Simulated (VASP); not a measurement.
Here is a VASP 6.6.1 calculation.

Contents of INCAR:

```
SYSTEM = As
ALGO = Normal
EDIFF = 1E-6
ENCUT = 500
GGA = PE
GGA_COMPAT = .FALSE.
ISIF = 2
ISMEAR = 0
LASPH = .TRUE.
LCHARG = .TRUE.
LELF = .TRUE.
LREAL = .FALSE.
LVHAR = .TRUE.
LWAVE = .FALSE.
NBANDS = 12
NELM = 120
PREC = Accurate
SIGMA = 0.02
```

KPOINTS

```
k-points
0
G
  12 12 6
  0 0 0
```

The input POSCAR:

```
As
1.0
    3.6112321207      0.0000000000      0.0000000000
   -1.8056160604      3.1274187555      0.0000000000
    0.0000000000      0.0000000000      5.3805209241
As
2
Direct
    0.3333333333      0.6666666667      0.8709216537
    0.6666666667      0.3333333333      0.1290783463
```

Potentials or basis: VASP PAW PBE potentials, release 64 (As).

The run is started by

```bash
$ cat potpaw_PBE.64/As/POTCAR > POTCAR
$ mpirun -np 1 vasp_std > vasp.out
```

(1) What does it give for the band gap on the k mesh?

(2) Estimate the pressure.

(3) Estimate the largest force.

Answers

(1) 0.75 eV (least direct gap 1.15 eV).

(2) 0.3 GPa.

(3) 0.093 eV/Å.

Caveat: this functional lacks dispersion, which binds layers or chains, so the pressure and a relaxed spacing across them are unreliable.

The PBE single point behind this (2 atoms in its input) took 42 s on one MPI rank of Intel Xeon 8481C. The host was shared with other jobs.
